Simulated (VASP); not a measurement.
A run of VASP 6.6.1 is set up as follows.

The input INCAR:

```
PREC = Accurate
ENCUT = 520
EDIFF = 1E-6
ISMEAR = 0
SIGMA = 0.15
LREAL = F
LASPH = T
NELM = 80
ALGO = Fast
ISIF = 2
LWAVE = F
LCHARG = F
GGA = PS
NBANDS = 14
```

The input KPOINTS:

```
Automatic mesh
0
Gamma
  16 16 16
```

POSCAR

```
NbH2
1.0
    0.0922313962      2.3057849046      2.3057849046
    2.3057849046      0.0922313962      2.3057849046
    2.3057849046      2.3057849046      0.0922313962
Nb H
1 2
Direct
    0.0000000000      0.0000000000      0.0000000000
    0.2500000000      0.2500000000      0.2500000000
    0.7500000000      0.7500000000      0.7500000000
```

Potentials or basis: VASP PAW PBE potentials, release 64 (Nb_sv, H).

Command:

```bash
$ cat potpaw_PBE.64/Nb_sv/POTCAR potpaw_PBE.64/H/POTCAR > POTCAR
$ mpirun -np 1 vasp_std > vasp.out
```

Q: Estimate the pressure.

A: 0.5 GPa.

Q: Predict the largest force.

A: 0.311 eV/Å.

Q: What does it give for the band gap on the k mesh?

A: Zero (an odd number of electrons rules out a gap without spin polarisation).

Stress tensor (GPa, compression positive):
```
 0.53 -5.55 -5.55
-5.55  0.53 -5.55
-5.55 -5.55  0.53
```

Caveat: the PAW data sets were made with another functional, which shifts forces and pressure a little; an odd number of electrons without spin polarisation forces a metal; a magnetic or distorted state may lie lower.

The PBEsol single point behind this (3 atoms in its input) needed 4.7 min of wall time on one MPI rank of virtual AMD Turin. The host was shared with other jobs.
